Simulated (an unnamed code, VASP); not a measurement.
## One calculation of BaMg2B2, two programs

```
CELL_PARAMETERS angstrom
-3.13855 -3.13814 0.00000
0.00000 3.13814 4.64379
-3.13855 6.27628 -4.64379
ATOMIC_POSITIONS crystal
Ba 0.50000 0.50000 0.50000
Ba 0.00000 0.00000 0.00000
Mg 0.62500 0.37500 0.87500
Mg 0.12500 0.87500 0.37500
Mg 0.87500 0.12500 0.62500
Mg 0.37500 0.62500 0.12500
B 0.29450 0.88349 0.70550
B 0.79450 0.38349 0.20550
B 0.20550 0.61651 0.79450
B 0.70550 0.11651 0.29450
```

Alike in both runs: task single point; functional PBE; k mesh 6 × 4 × 4; occupations gaussian, width 0.2 eV; no spin polarisation.

|  | VASP | unnamed code |
| --- | --- | --- |
| version | VASP 6.6.1 | unnamed code |
| potentials or method | VASP PAW PBE potentials, release 64 (Ba_sv, Mg, B) | scalar-relativistic, plane waves, PAW |
| plane-wave cutoff (eV) | 520 | 420 |
| valence electrons in the cell | 40 | 72 |

|  | VASP | unnamed code | unnamed code less VASP |
| --- | --- | --- | --- |
| gap on the k mesh at the Fermi level (eV) | none | none | - |
| pressure (GPa) | 0.4 | 0.0 | -0.38 |
| traceless stress, the component that is largest in VASP (GPa) | -0.12 | -0.13 | -0.014 |
| rms of the force components (eV/Å) | 0.014 | 0.006 | -0.0079 |

Atom by atom the forces differ by 0.010 eV/Å (rms over components). A gap of «none» marks a metal or a gap that the smearing closes. VASP's potentials hold 40 valence electrons a cell and the unnamed code's 72, so a difference there can come from the potentials and not from the codes.

Spin-orbit coupling is off throughout.

Time and hardware:

- unnamed code: 47 s of wall time on 1 thread of an Intel Xeon at 2.5 GHz (Skylake/Cascade Lake), started by `dft run input.yaml --threads 1 --pin off --max-ram 2560MiB --backend cpu --events-out ev --progress --plain --runs-dir out`.

Each run was timed once on a shared host, so it is rough. A time includes anything else that the run computed. The unnamed code was a development build. These times show the scale of the cost.
